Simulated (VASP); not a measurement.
Set up this calculation in VASP 6.6.1, as the native input.

```
Task                   : single point
Functional             : PBE
Potentials or basis    : VASP PAW PBE potentials, release 64 (Ta_pv, Sb)
Cutoff                 : 500 eV
k mesh                 : 4 × 4 × 4
Occupations            : gaussian, width 0.1 eV
Spin                   : no spin polarisation
Dipole correction      : no
Further INCAR settings : ALGO = Normal; EDIFF = 1e-06; NBANDS = 32
```

The structure of Ta4Sb lies in POSCAR:

```
Ta4Sb
1.0
   -3.3815986505      3.3815986505      2.6061938045
    3.3815986505     -3.3815986505      2.6061938045
    3.3815986505      3.3815986505     -2.6061938045
Ta Sb
4 1
Direct
    0.2065441978      0.7934558022      0.0000000000
    0.7934558022      0.2065441978      0.0000000000
    0.7934558022      0.7934558022      0.5869116044
    0.2065441978      0.2065441978      0.4130883956
    0.5000000000      0.5000000000      0.0000000000
```

The cell was generated, and may not be a known phase.

These files were run (other wordings do the same):

INCAR

```
SYSTEM = Ta4Sb
ALGO     = Normal         ! electronic algorithm
EDIFF    = 1E-6           ! SCF threshold, eV
ENCUT    = 500            ! plane-wave cutoff, eV
GGA      = PE             ! functional
GGA_COMPAT= .FALSE.      
ISIF     = 2              ! what is computed and relaxed
ISMEAR   = 0              ! smearing method
LASPH    = .TRUE.         ! aspherical terms in the spheres
LCHARG   = .TRUE.         ! write CHGCAR
LELF     = .TRUE.         ! ELF
LREAL    = .FALSE.        ! projectors in reciprocal space
LVHAR    = .TRUE.       
LWAVE    = .FALSE.        ! write WAVECAR
NBANDS   = 32             ! bands
NELM     = 120            ! most SCF steps
PREC     = Accurate       ! precision mode
SIGMA    = 0.1            ! smearing width, eV
```

KPOINTS

```
k-points
0
G
  4 4 4
  0 0 0
```

Potentials or basis: VASP PAW PBE potentials, release 64 (Ta_pv, Sb).

Launch:

```console
$ cat potpaw_PBE.64/Ta_pv/POTCAR potpaw_PBE.64/Sb/POTCAR > POTCAR
$ mpirun -np 1 vasp_std > vasp.out
```

It gave:

- Pressure: -0.1 GPa
- Largest force: 0.068 eV/Å
- Band gap on the k mesh: zero (an odd number of electrons rules out a gap without spin polarisation)

Caveat: the k points lie up to 0.38 Å⁻¹ apart, too coarse for converged energies and pressures of a metal; spin-orbit coupling is left out, which moves the levels of the heavy elements.

It took 70 s on 1 thread of Intel(R) Xeon(R) Processor (Emerald Rapids), with other jobs on the host, peak memory 0.26 GiB.
